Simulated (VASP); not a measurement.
The system is RbBr.

```xyz
2
Lattice="2.7487 1.5870 4.5125 -2.7487 1.5870 4.5125 0.0000 -3.1740 4.5125" Properties=species:S:1:pos:R:3 pbc="T T T"
Rb    0.0000    0.0000   13.5347
Br    0.0000    0.0000    3.3704
```

Base run:

```yaml
Program: VASP 6.6.1
Functional: HSE06
Potentials_or_basis: VASP PAW PBE potentials, release 64 (Rb_sv, Br)
Cutoff: 520 eV
k_mesh: 6 × 6 × 6
Occupations: gaussian, width 0.02 eV
Spin: no spin polarisation
```

Its results: band gap on the k mesh 5.15 eV (least direct gap 5.22 eV); pressure -0.1 GPa.

Problem. The run is repeated on the same cell with these changes: functional from HSE06 to PBE. What comes out?

Solution. Band gap on the k mesh 4.05 eV (least direct gap 4.13 eV); pressure 0.0 GPa.

Caveats: the PAW data sets were made with another functional, which shifts forces and pressure a little (at least some runs).

A k mesh can miss the band edges.

Cost: of two timed runs behind this (inputs of 2 atoms), the shorter took 43 s of wall time and the longer 40 min, on 1 to 4 MPI ranks of Intel Xeon Platinum 8175M (Skylake/Cascade Lake) or Intel Xeon Platinum 8559C (Emerald Rapids). The hosts were shared with other jobs.
